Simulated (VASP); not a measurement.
Write the native input for VASP 6.6.1 that does the following.

* Task: single point
* Functional: PBE0
* Potentials or basis: VASP PAW PBE potentials, release 64 (Zn, F, Br)
* Cutoff: 520 eV
* k mesh: 6 × 6 × 1
* Occupations: gaussian, width 0.01 eV
* Spin: no spin polarisation
* Dipole correction: yes
* Grid for exact exchange (PRECFOCK): Normal
* Further INCAR settings: ALGO = Normal; EDIFF = 1e-06; NBANDS = 20
* Share of exact exchange: 0.25

System: ZnBrF, a slab with vacuum.

```
Zn F Br
1.0
     3.36889    0.00000    0.00000
    -1.68444    2.91754    0.00000
     0.00000    0.00000   28.95117
Zn F Br
1 1 1
Cartesian
  0.0000 1.9450 9.2241
  1.6844 0.9725 10.2619
  1.6844 0.9725 7.5140
```

One way to write it, as run:

POSCAR

```
ZnBrF
1.0
    3.3688877561      0.0000000000      0.0000000000
   -1.6844438780      2.9175423793      0.0000000000
    0.0000000000      0.0000000000     28.9511683168
Zn F Br
1 1 1
Direct
    0.3333333333      0.6666666667      0.3186100023
    0.6666666667      0.3333333333      0.3544543314
    0.6666666667      0.3333333333      0.2595405169
```

INCAR.step1

```
PREC = Accurate
ENCUT = 520
EDIFF = 1E-5
ISMEAR = 0
SIGMA = 0.01
LREAL = False
LASPH = True
NELM = 100
ALGO = Normal
ISIF = 2
LWAVE = True
LCHARG = False
LDIPOL = True
IDIPOL = 3
DIPOL = 0.5 0.5 0.311
GGA = PE
NBANDS = 20
```

INCAR.step2

```
PREC = Accurate
ENCUT = 520
EDIFF = 1E-6
ISMEAR = 0
SIGMA = 0.01
LREAL = False
LASPH = True
NELM = 100
ALGO = Normal
ISIF = 2
LWAVE = False
LCHARG = False
LDIPOL = True
IDIPOL = 3
DIPOL = 0.5 0.5 0.311
GGA = PE
LHFCALC = True
AEXX = 0.25
PRECFOCK = Normal
ISTART = 1
NBANDS = 20
```

KPOINTS

```
Automatic mesh
0
Gamma
  6 6 1
```

Potentials or basis: VASP PAW PBE potentials, release 64 (Zn, F, Br).

Command:

```bash
$ cat potpaw_PBE.64/Zn/POTCAR potpaw_PBE.64/F/POTCAR potpaw_PBE.64/Br/POTCAR > POTCAR
$ cp INCAR.step1 INCAR
$ mpirun -np 1 vasp_std > vasp.out
$ cp INCAR.step2 INCAR
$ mpirun -np 1 vasp_std > vasp.out
```

It gave:

The largest force is 0.032 eV/Å. The band gap on the k mesh is 3.12 eV.

Caveat: the PAW data sets were made with another functional, which shifts forces and pressure a little.

Run time: 26 min on 1 thread of Intel(R) Xeon(R) Processor (Emerald Rapids), on a shared host, peak memory 0.51 GiB.
